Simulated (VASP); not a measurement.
A run of VASP 6.6.1:

The input INCAR:

```
PREC = Accurate ; ENCUT = 600
EDIFF = 1E-8 ; ISMEAR = 0
SIGMA = 0.01 ; LREAL = False
LASPH = True ; NELM = 100
ALGO = Normal ; ISIF = 3
LWAVE = False ; LCHARG = True
GGA = PE ; NBANDS = 15
IBRION = 6 ; NFREE = 2
POTIM = 0.015 ; NSW = 1
```

KPOINTS

```
regular mesh
0
Gamma
  6 6 6
```

The input POSCAR:

```
CsI
1.0
    4.6660143501      0.0000000000      0.0000000000
    0.0000000000      4.6660143501      0.0000000000
    0.0000000000      0.0000000000      4.6660143501
Cs I
1 1
Direct
    0.0000000000      0.0000000000      0.0000000000
    0.5000000000      0.5000000000      0.5000000000
```

Potentials or basis: VASP PAW PBE potentials, release 64 (Cs_sv, I).

Command:

```console
$ cat potpaw_PBE.64/Cs_sv/POTCAR potpaw_PBE.64/I/POTCAR > POTCAR
$ mpirun -np 1 vasp_std > vasp.out
```

Hardware: 1 thread of Intel(R) Xeon(R) 6975P-C (Granite Rapids), with other jobs on the host.

Problem. Estimate the wall time of this run.

Solution. It took 13 min on 1 thread of Intel(R) Xeon(R) 6975P-C (Granite Rapids) (shared host), peak memory 0.42 GiB. Counts: scf iterations 203, k points 20.
